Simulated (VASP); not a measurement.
Runs of VASP 6.6.1 on Ni. It takes space group Fm-3m (No. 225, cubic). The conventional cell has a = 3.546 Å, b = 3.546 Å, c = 3.546 Å, α = 90.00°, β = 90.00°, γ = 90.00°. Ni (site symmetry m-3m) has 12 Ni at 2.51 Å within 3.3 Å. 

```csv
spin,fixed moment (μB),pressure (GPa),moment (μB)
"collinear, ferromagnetic start",0.92,(b),0.92
"collinear, ferromagnetic start",-,-4.8,0.58
"collinear, ferromagnetic start",0.69,-4.0,0.69
"collinear, ferromagnetic start",1.84,15.2,1.84
"collinear, zero start",0.0,(a),0.00
```

Alike in all rows: task single point; level PBE; potentials or basis VASP PAW PBE potentials, release 64 (Ni); cell as given; k mesh 11 × 11 × 11; cutoff (eV) 600; smearing gaussian 0.1 eV.

Estimate the missing entries.

(a) -5.4; (b) -2.0.

Caveats: the total moment is fixed, so each spin has its own Fermi level and the state may be an excited one (at least some runs); the cell stands under tension (at least some runs); the cell stands under pressure (at least some runs); the total moment is fixed, so each spin has its own Fermi level (at least some runs).

Run times: 5 timed runs behind this (PBE single point) took 18 to 29 s of wall time each (median 20 s), on one MPI rank of Intel Xeon 8481C. Launch command: `mpirun -np 1 vasp_std > vasp.out`. The hosts were shared, so the times are rough.
